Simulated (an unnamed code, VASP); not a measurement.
**Two plane-wave programs on Ti**

File POSCAR:

```
Ti
1.0
    0.0000000000      2.0300000000      2.0300000000
    2.0300000000      0.0000000000      2.0300000000
    2.0300000000      2.0300000000      0.0000000000
Ti
1
Direct
    0.0000000000      0.0000000000      0.0000000000
```

Contents of INCAR.step1:

```
SYSTEM = Ti
PREC = Accurate ; ENCUT = 520
EDIFF = 1E-5 ; ISMEAR = -1
SIGMA = 0.05 ; LREAL = .FALSE.
LASPH = .TRUE. ; NELM = 60
ALGO = Normal ; ISIF = 2
LWAVE = .TRUE. ; NBANDS = 12
GGA = PE
```

File INCAR.step2:

```
SYSTEM = Ti
PREC = Accurate ; ENCUT = 520
EDIFF = 1E-6 ; ISMEAR = -1
SIGMA = 0.05 ; LREAL = .FALSE.
LASPH = .TRUE. ; NELM = 60
ALGO = Normal ; ISIF = 2
LWAVE = .FALSE. ; LCHARG = .TRUE.
METAGGA = R2SCAN ; LHFCALC = .TRUE.
AEXX = 0.25 ; LMIXTAU = .TRUE.
PRECFOCK = Normal ; LELF = .TRUE.
LVHAR = .TRUE. ; NBANDS = 12
ISTART = 1
```

KPOINTS

```
Automatic mesh
0
G
  6 6 6
  0 0 0
```

Contents of input:

```
crystal:
  lattice:
    - [0.0, 2.03, 2.03]
    - [2.03, 0.0, 2.03]
    - [2.03, 2.03, 0.0]
  atoms:
    - { symbol: Ti, position: [0.0, 0.0, 0.0] }
hamiltonian:
  xc: r2scan0
  pseudopotentials: { kind: paw }
kpoints:
  mp_grid: { grid: [6, 6, 6] }
scf:
  occupations: { method: fermi_dirac, width: 0.05 }
output:
  forces: true
  stress: true
  eigenvalues: true
```

Alike in both runs: task single point; functional r2SCAN0; k mesh 6 × 6 × 6; occupations fermi-dirac, width 0.05 eV; no spin polarisation.

|  | VASP | unnamed code |
| --- | --- | --- |
| version | VASP 6.6.1 | unnamed code |
| potentials or method | VASP PAW PBE potentials, release 64 (Ti_sv) | unnamed-code PAW |
| plane-wave cutoff (eV) | 520 | 500 |
| valence electrons in the cell | 12 | 12 |

|  | VASP | unnamed code | unnamed code less VASP |
| --- | --- | --- | --- |
| gap on the k mesh at the Fermi level (eV) | none | none | - |
| pressure (GPa) | 3.9 | 3.9 | 0.00 |

VASP's potentials were made for PBE, not for r2SCAN0. A gap of «none» marks a metal or a gap that the smearing closes.

The k mesh is coarse, so the values compare programs but aren't converged.

Cost of the runs:

|  | VASP | unnamed code |
| --- | --- | --- |
| wall time | not given | 13 s |
| run on | 1 core | 2 threads |
| processor | Intel Xeon Platinum 8259CL (Skylake/Cascade Lake) | AMD EPYC 7R13 (Zen 3) |
| GPUs | none | 1 NVIDIA H100 GPU |
| launch command | `mpirun -np 1 vasp_std > vasp.out` | not recorded |

Each run was timed once on a host shared with other jobs, which can slow it. A run may also have computed things that aren't shown. The unnamed code was a development build.
